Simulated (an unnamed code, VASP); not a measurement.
N in VASP and in the unnamed code

INCAR

```
ALGO = Normal
EDIFF = 1E-8
ENCUT = 520
GGA = PE
GGA_COMPAT = False
ISIF = 2
ISMEAR = -1
LASPH = True
LCHARG = False
LEFG = True
LREAL = False
LWAVE = False
NBANDS = 18
NELM = 120
PREC = Accurate
SIGMA = 0.02
```

File KPOINTS:

```
k-points
0
Gamma
  4 4 4
```

Contents of POSCAR:

```
N
1.0
    5.6490000000      0.0000000000      0.0000000000
    0.0000000000      5.6490000000      0.0000000000
    0.0000000000      0.0000000000      5.6490000000
N
4
Direct
    0.0300000000      0.0300000000      0.0300000000
    0.4700000000      0.9700000000      0.5300000000
    0.5300000000      0.4700000000      0.9700000000
    0.9700000000      0.5300000000      0.4700000000
```

Input for the unnamed code:

```yaml
crystal:
  lattice:
    - [5.649, 0.0, 0.0]
    - [0.0, 5.649, 0.0]
    - [0.0, 0.0, 5.649]
  atoms:
    - { symbol: "N", position: [0.03, 0.03, 0.03] }
    - { symbol: "N", position: [0.47, 0.97, 0.53] }
    - { symbol: "N", position: [0.53, 0.47, 0.97] }
    - { symbol: "N", position: [0.97, 0.53, 0.47] }
kpoints:
  mp_grid: { grid: [4, 4, 4] }
  band_path:
    path:
      - [0.0, 0.0, 0.0]
      - [0.0, 0.5, 0.0]
      - [0.5, 0.5, 0.0]
      - [0.0, 0.0, 0.0]
      - [0.5, 0.5, 0.5]
      - [0.0, 0.5, 0.0]
      - [0.5, 0.5, 0.5]
      - [0.5, 0.5, 0.0]
      - [0.5, 0.0, 0.0]
    npoints: 8
scf:
  occupations: { method: fermi_dirac, width: 0.02 }
hamiltonian:
  xc: pbe
  pseudopotentials: { kind: all_electron, datasets: crystal }
output:
  forces: true
  stress: true
  eigenvalues: true
  efg: { contact_densities: true }
```

Alike in both runs: task electric field gradients; functional PBE; k mesh 4 × 4 × 4; occupations fermi-dirac, width 0.02 eV; no spin polarisation.

```csv
,VASP,unnamed code
version,VASP 6.6.1,unnamed code
potentials or method,"VASP PAW PBE potentials, release 64 (N), cutoff 520 eV","all-electron PAW with datasets made for the crystal, scalar-relativistic"
```

```tsv
	VASP	unnamed code	unnamed code less VASP
pressure (GPa)	-4.0	-3.9	+0.04
rms of the force components (eV/Å)	0.219	0.220	+0.0004
size of Vzz on the site where it differs most (V/Å²)	6.5	6.4	-0.06
```

Atom by atom the forces differ by 0.000 eV/Å (rms over components). The unnamed code ran all-electron here, and VASP with PAW potentials.

Cost of the runs:

|  | VASP | unnamed code |
| --- | --- | --- |
| wall time | not given | 15 s |
| run on | 1 core | 1 thread |
| processor | Intel Xeon 8259CL | Arm Neoverse V1 |
| launch command | `mpirun -np 1 vasp_std > vasp.out` | `dft run input.yaml --threads 1 --pin off --max-ram 4096MiB --backend cpu --events-out ev --progress --plain --runs-dir out` |

Each time is that of a single run on a host shared with other jobs, which can slow it. A time includes anything else that the run computed. The unnamed code was a development build.
